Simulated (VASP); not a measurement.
A run of VASP 6.6.1 is set up as follows.

The input INCAR:

```
SYSTEM = Ag2Br
  PREC = Accurate
  ENCUT = 600
  EDIFF = 1E-6
  ISMEAR = -1
  SIGMA = 0.1
  LREAL = .FALSE.
  LASPH = .TRUE.
  NELM = 80
  ALGO = Normal
  ISIF = 3
  LWAVE = .FALSE.
  LCHARG = .FALSE.
  IBRION = 2
  NSW = 60
  EDIFFG = -0.01
```

KPOINTS

```
Automatic mesh
0
G
  8 8 5
  0 0 0
```

POSCAR

```
Ag2Br
1.0
    4.8862980000      0.0000000000      0.0000000000
   -2.4431490000      4.2316630000      0.0000000000
    0.0000000000      0.0000000000      7.2034380000
Br Ag
1 2
Direct
    0.0000000000      0.0000000000      0.0000000000
    0.3333000000      0.6667000000      0.5000000000
    0.6666000000      0.3333000000      0.5000000000
```

Potentials or basis: VASP PAW LDA potentials, release 64 (Br, Ag).

Command:

```bash
$ cat potpaw_LDA.64/Br/POTCAR potpaw_LDA.64/Ag/POTCAR > POTCAR
$ mpirun -np 1 vasp_std > vasp.out
```

Task: Predict the relaxed cell.

Result: a = 4.670 Å, b = 4.675 Å, c = 3.137 Å, α = 90.00°, β = 90.00°, γ = 119.97°.

Task: Predict the relaxed volume.

Result: 19.78 Å³/atom.

Task: Predict the space group after relaxing (to 0.1 Å).

Result: P6/mmm (No. 191).

Task: What does it give for the band gap on the k mesh?

Result: Zero (an odd number of electrons rules out a gap without spin polarisation).

Stress tensor (GPa, compression positive):
```
 0.06  0.00  0.00
 0.00  0.07  0.00
 0.00  0.00 -0.04
```

Caveat: the volume moved by over 15 % at a fixed basis, so the end points are rough.

The LDA cell relaxation behind this (3 atoms in its input) needed 66 min (wall time) on one MPI rank of virtual AMD Turin. The host was shared with other jobs.
